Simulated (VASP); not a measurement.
# MgZn5S6 (P3m1) in VASP: single point with PBE

Aim: the single point of MgZn5S6 with PBE.

All numbers are computed with VASP 6.6.1; they aren't measurements. Logs are shortened: lines on timing, memory, paths and dates and some standing lists are left out, and cuts for length are marked.

## Step 1: The cell of the first run

It takes space group P3m1 (No. 156, trigonal). The conventional cell has a = 3.877 Å, b = 3.877 Å, c = 19.032 Å, α = 90.00°, β = 90.00°, γ = 120.00°. Mg (site symmetry 3m) has 4 S at 2.41 to 2.47 Å within 3.2 Å. Zn (site symmetry 3m) has 4 S at 2.36 to 2.37 Å within 3.1 Å. Within 3.1 Å of Zn (site symmetry 3m) lie 4 S at 2.36 to 2.37 Å. Zn (site symmetry 3m) has 4 S at 2.36 to 2.37 Å within 3.1 Å. Zn (site symmetry 3m) has 4 S at 2.36 to 2.37 Å within 3.1 Å. Within 3.1 Å of Zn (site symmetry 3m) lie 4 S at 2.36 to 2.37 Å. Within 3.1 Å of S (site symmetry 3m) lie 1 Zn at 2.36 Å and 3 Mg at 2.41 Å. S (site symmetry 3m) has 4 Zn at 2.36 to 2.37 Å within 3.1 Å.

## Step 2: Single point, PBE

Contents of POSCAR:

```
MgZn5S6
1.0
    3.8767270994      0.0000000000      0.0000000000
   -1.9383635497      3.3573441516      0.0000000000
    0.0000000000      0.0000000000     19.0320949971
Mg Zn S
1 5 6
Direct
    0.3333333333      0.6666666667      0.1665510649
    0.0000000000      0.0000000000      0.9959130139
    0.0000000000      0.0000000000      0.5021333815
    0.6666666667      0.3333333333      0.6668207647
    0.6666666667      0.3333333333      0.3376654703
    0.3333333333      0.6666666667      0.8312198176
    0.0000000000      0.0000000000      0.1196553576
    0.0000000000      0.0000000000      0.6262935995
    0.3333333333      0.6666666667      0.2964434297
    0.6666666667      0.3333333333      0.7907283733
    0.6666666667      0.3333333333      0.4614318276
    0.3333333333      0.6666666667      0.9551438994
```

Contents of INCAR.step1:

```
ALGO     = Normal         # electronic algorithm
EDIFF    = 1E-6           # SCF threshold, eV
ENCUT    = 520            # plane-wave cutoff, eV
GGA      = PE             # functional
GGA_COMPAT= F            
ISIF     = 2              # what is computed and relaxed
ISMEAR   = 0              # smearing method
KPAR     = 4            
LASPH    = T              # aspherical terms in the spheres
LCHARG   = T              # write CHGCAR
LORBIT   = 11             # projections on sites
LREAL    = F              # projectors in reciprocal space
LWAVE    = F              # write WAVECAR
NBANDS   = 61             # bands
NEDOS    = 2001           # points of the DOS
NELM     = 120            # most SCF steps
PREC     = Accurate       # precision mode
SIGMA    = 0.02           # smearing width, eV
```

Contents of KPOINTS.step1:

```
k-points
0
Gamma
  12 12 2
```

Contents of INCAR.step2:

```
ALGO     = Normal         # electronic algorithm
EDIFF    = 1E-6           # SCF threshold, eV
ENCUT    = 520            # plane-wave cutoff, eV
GGA      = PE             # functional
GGA_COMPAT= F            
ICHARG   = 11             # starting density
ISIF     = 2              # what is computed and relaxed
ISMEAR   = -5             # smearing method
KPAR     = 4            
LASPH    = T              # aspherical terms in the spheres
LCHARG   = F              # write CHGCAR
LORBIT   = 11             # projections on sites
LREAL    = F              # projectors in reciprocal space
LWAVE    = F              # write WAVECAR
NEDOS    = 2001           # points of the DOS
NELM     = 120            # most SCF steps
PREC     = Accurate       # precision mode
SIGMA    = 0.02           # smearing width, eV
```

Contents of KPOINTS.step2:

```
k-points
0
Gamma
  18 18 3
```

Potentials or basis: VASP PAW PBE potentials, release 64 (Mg, Zn, S).

Command:

```console
> cat potpaw_PBE.64/Mg/POTCAR potpaw_PBE.64/Zn/POTCAR potpaw_PBE.64/S/POTCAR > POTCAR
> cp INCAR.step1 INCAR
> cp KPOINTS.step1 KPOINTS
> mpirun -np 4 vasp_std > vasp.out
> cp INCAR.step2 INCAR
> cp KPOINTS.step2 KPOINTS
> mpirun -np 4 vasp_std > vasp.out
```

OUTCAR:

```text
EDIFF = 1E-6
   ENCUT = 520
   GGA = PE
   ICHARG = 11
   ISIF = 2
   ISMEAR = -5
   LASPH = T
   LORBIT = 11
   LREAL = F
   NELM = 120
   PREC = Accurate

 ion  position               nearest neighbor table
   1  0.333  0.667  0.167-   7 2.41   7 2.41   7 2.41   9 2.47
   2  0.000  0.000  0.996-   7 2.36  12 2.37  12 2.37  12 2.37
   3  0.000  0.000  0.502-   8 2.36  11 2.37  11 2.37  11 2.37
   4  0.667  0.333  0.667-  10 2.36   8 2.37   8 2.37   8 2.37
   5  0.667  0.333  0.338-  11 2.36   9 2.37   9 2.37   9 2.37
   6  0.333  0.667  0.831-  12 2.36  10 2.37  10 2.37  10 2.37
   7  0.000  0.000  0.120-   2 2.36   1 2.41   1 2.41   1 2.41
   8  0.000  0.000  0.626-   3 2.36   4 2.37   4 2.37   4 2.37
   9  0.333  0.667  0.296-   5 2.37   5 2.37   5 2.37   1 2.47
  10  0.667  0.333  0.791-   4 2.36   6 2.37   6 2.37   6 2.37
  11  0.667  0.333  0.461-   5 2.36   3 2.37   3 2.37   3 2.37
  12  0.333  0.667  0.955-   6 2.36   2 2.37   2 2.37   2 2.37

  LATTYP: Found a hexagonal cell.
 ALAT       =     3.8767270994
 C/A-ratio  =     4.9093202872

  Lattice vectors:

 A1 = (   3.8767270994,   0.0000000000,   0.0000000000)
 A2 = (  -1.9383635497,   3.3573441516,   0.0000000000)
 A3 = (   0.0000000000,   0.0000000000,  19.0320949971)

Analysis of symmetry for initial positions (statically):
=====================================================================
 Subroutine PRICEL returns:
 Original cell was already a primitive cell.

 Routine SETGRP: Setting up the symmetry group for a
 hexagonal supercell.

 Subroutine GETGRP returns: Found  6 space group operations
 (whereof  6 operations were pure point group operations)
 out of a pool of 24 trial point group operations.

The static configuration has the point symmetry C_3v.

Analysis of symmetry for dynamics (positions and initial velocities):
=====================================================================
 Subroutine PRICEL returns:
 Original cell was already a primitive cell.

 Routine SETGRP: Setting up the symmetry group for a
 hexagonal supercell.

 Subroutine GETGRP returns: Found  6 space group operations
 (whereof  6 operations were pure point group operations)
 out of a pool of 24 trial point group operations.

The dynamic configuration has the point symmetry C_3v.

 Subroutine INISYM returns: Found  6 space group operations
 (whereof  6 operations are pure point group operations),
 and found     1 'primitive' translations

----------------------------------------------------------------------------------------

                                     Primitive cell

  volume of cell :     247.7124

  direct lattice vectors                    reciprocal lattice vectors
     3.876727099  0.000000000  0.000000000     0.257949547  0.148927241  0.000000000
    -1.938363550  3.357344152  0.000000000     0.000000000  0.297854481  0.000000000
     0.000000000  0.000000000 19.032094997     0.000000000  0.000000000  0.052542823

  length of vectors
     3.876727099  3.876727099 19.032094997     0.297854481  0.297854481  0.052542823

  position of ions in fractional coordinates (direct lattice)
     0.333333333  0.666666667  0.166551065
     0.000000000  0.000000000  0.995913014
     0.000000000  0.000000000  0.502133382
     0.666666667  0.333333333  0.666820765
     0.666666667  0.333333333  0.337665470
     0.333333333  0.666666667  0.831219818
     0.000000000  0.000000000  0.119655358
     0.000000000  0.000000000  0.626293600
     0.333333333  0.666666667  0.296443430
     0.666666667  0.333333333  0.790728373
     0.666666667  0.333333333  0.461431828
     0.333333333  0.666666667  0.955143899

  ion indices of the primitive-cell ions
   primitive index   ion index
                 1           1
                 2           2
                 3           3
                 4           4
                 5           5
                 6           6
                 7           7
                 8           8
                 9           9
                10          10
[... 27 lines left out ...]
 ===========================================

 Found    101 irreducible k-points:

 Following reciprocal coordinates:
            Coordinates               Weight
  0.000000  0.000000  0.000000      1.000000
  0.055556  0.000000  0.000000      6.000000
  0.111111  0.000000  0.000000      6.000000
  0.166667  0.000000  0.000000      6.000000
  0.222222  0.000000  0.000000      6.000000
  0.277778  0.000000  0.000000      6.000000
[... 16 lines left out ...]
  0.333333  0.111111  0.000000     12.000000
  0.388889  0.111111  0.000000     12.000000
 [... further k-points ...]
   k-points           NKPTS =    101   k-points in BZ     NKDIM =    101   number of bands    NBANDS=     58
   number of dos      NEDOS =   2001   number of ions     NIONS =     12
   total plane-waves  NPLWV = 129600
   dimension x,y,z NGX =    30 NGY =   30 NGZ =  144
   dimension x,y,z NGXF=    60 NGYF=   60 NGZF=  288
   ions per type =               1   5   6
   NGX,Y,Z   is equivalent  to a cutoff of  12.86, 12.86, 12.58 a.u.
   NGXF,Y,Z  is equivalent  to a cutoff of  25.73, 25.73, 25.16 a.u.
 SYSTEM =  unknown system
   PREC   = accura    normal or accurate (medium, high low for compatibility)
   ISTART =      0    job   : 0-new  1-cont  2-samecut
   ICHARG =     11    charge: 1-file 2-atom 10-const
   ISPIN  =      1    spin polarized calculation?
   LNONCOLLINEAR =      F non collinear calculations
   LSORBIT =      F    spin-orbit coupling
   LASPH  =      T    aspherical Exc in radial PAW
   ENCUT  =  520.0 eV  38.22 Ry    6.18 a.u.   7.21  7.21 35.39*2*pi/ulx,y,z
   NELM   =    120;   NELMIN=  2; NELMDL=  0     # of ELM steps
   EDIFF  = 0.1E-05   stopping-criterion for ELM
   LREAL  =      F    real-space projection
   EDIFFG = 0.1E-04   stopping-criterion for IOM
   NSW    =      0    number of steps for IOM
   IBRION =     -1    ionic relax: 0-MD 1-quasi-New 2-CG
   NFREE  =      0    steps in history (QN), initial steepest desc. (CG)
   ISIF   =      2    stress and relaxation
   ISYM   =      2    0-nonsym 1-usesym 2-fastsym
   POTIM  = 0.5000    time-step for ionic-motion
   TEBEG  =    0.0;   TEEND  =   0.0 temperature during run
   PSTRESS=    0.0 pullay stress
   NELECT =      98.0000    total number of electrons
   NUPDOWN=      -1.0000    fix difference up-down
   EMIN   =  10.00;   EMAX   =-10.00  energy-range for DOS
   EFERMI =   0.00;   METHOD = LEGACY
   ISMEAR =    -5;   SIGMA  =   0.02  broadening in eV -4-tet -1-fermi 0-gaus
   EFERMI_NEDOS =   21; number of points for ismear=-14 and -15
   IALGO  =     38    algorithm
   IMIX   =      4    mixing-type and parameters
     AMIX     =   0.40;   BMIX     =  1.00
     AMIX_MAG =   1.60;   BMIX_MAG =  1.00
  volume/ion in A,a.u.               =      20.64       139.30
  Fermi-wavevector in a.u.,A,eV,Ry     =   1.201806  2.271084 19.651400  1.444337
  Thomas-Fermi vector in A             =   2.337605
   LORBIT       =     11    0 simple, 1 ext, 2 COOP (PROOUT), +10 PAW based schemes
   GGA     = PE    functional components
   LHFCALC =     F    Hartree Fock is set to
   AEXX    =    0.0000 exact exchange contribution
   IVDW    =     0    specifies the selected vdW correction
   LEPSILON=     F    determine dielectric tensor
   LRPA    =     F    only Hartree local field effects (RPA)
 non-spin polarized calculation
 Fermi weights with tetrahedron method with Bloechl corrections
  energy-cutoff  :      520.00
  volume of cell :      247.71
 maximum number of plane-waves:      6709
 NGX is ok and might be reduce to    30

 number of electron      98.0000001 magnetization

 Free energy of the ion-electron system (eV)
  ---------------------------------------------------
  ext. energy  EPLUGINS =         0.00000000
  ---------------------------------------------------
  free energy    TOTEN  =       -42.65629390 eV

  energy without entropy =      -42.65629390  energy(sigma->0) =      -42.65629390

 E-fermi :   1.7939     XC(G=0):  -9.3054

 val. band max:        1.7916932121   @ k =   0.0000   0.0000   0.0000
 cond. band min:       3.9059374121   @ k =   0.0000   0.0000   0.0000
 fundamental gap:      2.1142442000
 Fermi energy:         1.7938797630

 k-point     1 :       0.0000    0.0000    0.0000
  band No.  band energies     occupation
      1     -11.0169      2.00000
      2     -10.8543      2.00000
      3     -10.6880      2.00000
      4     -10.3935      2.00000
      5     -10.2833      2.00000
      6      -9.9790      2.00000
[... 1453 lines left out ...]
     57       7.2139      0.00000
     58       7.4320      0.00000

 [... further k-points ...]

------------------------ aborting loop because EDIFF is reached ----------------------------------------

  FORCE on cell =-STRESS in cart. coord.  units (eV):
  Direction    XX          YY          ZZ          XY          YZ          ZX
  --------------------------------------------------------------------------------------
  -------------------------------------------------------------------------------------
  Total        0.1804966      0.1804966      0.1862736      0.0000000     -0.0000000      0.0000000
  in kB        1.1674329      1.1674329      1.2047981      0.0000000     -0.0000000      0.0000000
  external PRESSURE =       1.1798880 kB  Pullay stress =       0.0000000 kB

 VOLUME and BASIS-vectors are now :
 -----------------------------------------------------------------------------
  energy-cutoff  :      520.00
  volume of cell :      247.71
      direct lattice vectors                 reciprocal lattice vectors
     3.876727099  0.000000000  0.000000000     0.257949547  0.148927241  0.000000000
    -1.938363550  3.357344152  0.000000000     0.000000000  0.297854481  0.000000000
     0.000000000  0.000000000 19.032094997     0.000000000  0.000000000  0.052542823

 POSITION                                       TOTAL-FORCE (eV/Angst)
 -----------------------------------------------------------------------------------
     -0.00000      2.23823      3.16982        -0.000000     -0.000000     -0.003728
      0.00000      0.00000     18.95431        -0.000000     -0.000000      0.002826
      0.00000      0.00000      9.55665        -0.000000     -0.000000      0.002335
      1.93836      1.11911     12.69100         0.000000     -0.000000     -0.000341
      1.93836      1.11911      6.42648         0.000000      0.000000     -0.002034
     -0.00000      2.23823     15.81985        -0.000000     -0.000000     -0.000400
      0.00000      0.00000      2.27729        -0.000000     -0.000000      0.023990
      0.00000      0.00000     11.91968        -0.000000      0.000000      0.000012
     -0.00000      2.23823      5.64194        -0.000000      0.000000     -0.020922
      1.93836      1.11911     15.04922        -0.000000     -0.000000     -0.000247
      1.93836      1.11911      8.78201        -0.000000      0.000000     -0.000855
     -0.00000      2.23823     18.17839         0.000000     -0.000000     -0.000636
 -----------------------------------------------------------------------------------
    total drift:                               -0.006836      0.003946     -0.000936

  FREE ENERGIE OF THE ION-ELECTRON SYSTEM (eV)
  ---------------------------------------------------
  free  energy   TOTEN  =       -42.6562938974 eV

  energy  without entropy=      -42.6562938974  energy(sigma->0) =      -42.65629390

 total charge

# of ion       s       p       d       tot
------------------------------------------
    1        0.170   0.154   0.041   0.366
    2        0.508   0.446   9.797  10.751
    3        0.510   0.447   9.796  10.754
    4        0.510   0.449   9.797  10.756
    5        0.509   0.447   9.797  10.752
    6        0.511   0.450   9.797  10.757
    7        1.311   2.508   0.000   3.819
    8        1.316   2.422   0.000   3.738
    9        1.315   2.438   0.000   3.753
   10        1.316   2.421   0.000   3.737
   11        1.316   2.422   0.000   3.738
   12        1.316   2.421   0.000   3.737
--------------------------------------------------
tot         10.608  17.025  49.026  76.658
```

Run time: 9.8 min. Hardware: 4 MPI ranks of Oxide Virtual Turin-like, shared host; peak memory 1.1 GiB.

Results:

- Valence electrons inside the program's atomic spheres: Mg 0.37; Zn 10.75, 10.76 (each value once); S 3.82, 3.74, 3.75 (each value once)
